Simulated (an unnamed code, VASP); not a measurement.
CdS in VASP and in the unnamed code

INCAR

```
ALGO = Normal
EDIFF = 1E-6
EDIFFG = -0.01
ENCUT = 600
GGA = PS
IBRION = 2
ISIF = 3
ISMEAR = -1
IVDW = 13
LASPH = T
LCHARG = F
LREAL = F
LWAVE = F
NELM = 80
NSW = 60
PREC = Accurate
SIGMA = 0.05
```

Contents of KPOINTS:

```
k-points
0
Gamma
  7 7 5
```

Contents of POSCAR:

```
CdS
1.0
    4.2611695877      0.0000000000      0.0000000000
   -2.1305847939      3.6902811128      0.0000000000
    0.0000000000      0.0000000000      5.8041729400
Cd S
1 1
Direct
    0.0000000000      0.0000000000      0.4426919200
    0.6666666667      0.3333333333      0.4343080800
```

input.yaml

```yaml
crystal:
  lattice:
    - [4.2611695877, 0.0, 0.0]
    - [-2.1305847939, 3.6902811128, 0.0]
    - [0.0, 0.0, 5.80417294]
  atoms:
    - { symbol: Cd, position: [0.0, 0.0, 0.44269192] }
    - { symbol: S, position: [0.6666666667, 0.3333333333, 0.43430808] }
hamiltonian:
  xc: pbesol
  pseudopotentials: { kind: paw }
  dispersion: d4
kpoints:
  mp_grid: { grid: [7, 7, 5] }
scf:
  occupations: { method: fermi_dirac, width: 0.05 }
output:
  forces: true
  stress: true
  eigenvalues: true
relax:
  f_tol: 0.01
  max_steps: 40
  cell: { stress_tol: 0.05 }
```

Alike in both runs: task relaxation of cell and atoms; functional PBEsol; dispersion D4; k mesh 7 × 7 × 5; occupations fermi-dirac, width 0.05 eV; no spin polarisation.

|  | VASP | unnamed code |
| --- | --- | --- |
| version | VASP 6.6.1 | unnamed code |
| potentials or method | VASP PAW PBE potentials, release 64 (Cd, S) | unnamed-code PAW |
| plane-wave cutoff (eV) | 600 | 420 |
| valence electrons in the cell | 18 | 26 |

The unnamed code gave:

```
gap on the k mesh at the Fermi level, each at its own relaxed structure (eV) : 0.88
relaxed volume (Å³/atom)                                                     : 27.35
relaxed cell length with the largest relative difference (Å)                 : 3.810
```

Task: Which values does VASP return?

Result: gap on the k mesh at the Fermi level, each at its own relaxed structure (eV): 0.86; relaxed volume (Å³/atom): 27.27; relaxed cell length with the largest relative difference (Å): 3.794.

VASP's potentials were made for PBE, not for PBEsol. VASP's potentials hold 18 valence electrons a cell and the unnamed code's 26, so a difference there can come from the potentials and not from the codes.

Noted on VASP's run: the volume moved by over 15 %. Noted on the unnamed code's run: the volume moved by over 15 %; odd divisions of the mesh miss points on the zone boundary, where band edges often lie, so the gap on the mesh can be too wide; the plane-wave basis is chosen anew once the cell has moved, so the energies of steps on either side of that aren't comparable.

Run times:

|  | VASP | unnamed code |
| --- | --- | --- |
| wall time | not given | 23 s |
| run on | 1 core | 2 threads |
| processor | Intel Xeon Platinum 8488C (Sapphire Rapids) | Intel Xeon 6975P-C (Granite Rapids) |
| launch command | `mpirun -np 1 vasp_std > vasp.out` | `dft run input.yaml --threads 2 --pin off --max-ram 5632MiB --backend cpu --events-out ev --progress --plain --runs-dir out` |

Each run was timed once on a shared host, so it is rough. The unnamed code's time covers its whole relaxation, of 18 steps. The unnamed code was a development build.
